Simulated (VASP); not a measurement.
A run of VASP 6.6.1:

INCAR

```
  PREC = Accurate
  ENCUT = 600
  EDIFF = 1E-7
  ISMEAR = 0
  SIGMA = 0.15
  LREAL = False
  LASPH = True
  NELM = 120
  ALGO = Normal
  ISIF = 3
  LWAVE = False
  LCHARG = False
  GGA = PE
  IBRION = 2
  NSW = 36
  EDIFFG = -0.08
  GGA_COMPAT = False
  NELMIN = 4
```

Contents of KPOINTS:

```
Automatic mesh
0
Gamma
  3 3 3
```

Contents of POSCAR:

```
Be3Te2Se
1.0
   -2.5396874200      3.0591420300      4.0288847200
    2.5396874200     -3.0591420300      4.0288847200
    2.5396874200      3.0591420300     -4.0288847200
Be Te Se
3 2 1
Direct
    0.7351523500      0.7351523500      0.0000000000
    0.2648476500      0.2648476500      0.0000000000
    0.0000000000      0.5000000000      0.5000000000
    0.5000000000      0.0000000000      0.5000000000
    0.5000000000      0.5000000000      0.0000000000
    0.0000000000      0.0000000000      0.0000000000
```

Potentials or basis: VASP PAW PBE potentials, release 64 (Be, Te, Se).

The run is started by

```bash
$ cat potpaw_PBE.64/Be/POTCAR potpaw_PBE.64/Te/POTCAR potpaw_PBE.64/Se/POTCAR > POTCAR
$ mpirun -np 1 vasp_std > vasp.out
```

Hardware: 1 thread of Intel(R) Xeon(R) Processor (Emerald Rapids), on a shared host.

Estimate the wall time of this run.

Wall time 7.3 min on 1 thread of Intel(R) Xeon(R) Processor (Emerald Rapids), with other jobs on the host, peak memory 0.35 GiB. Counts: scf iterations 92, k points 8, ion steps 9.
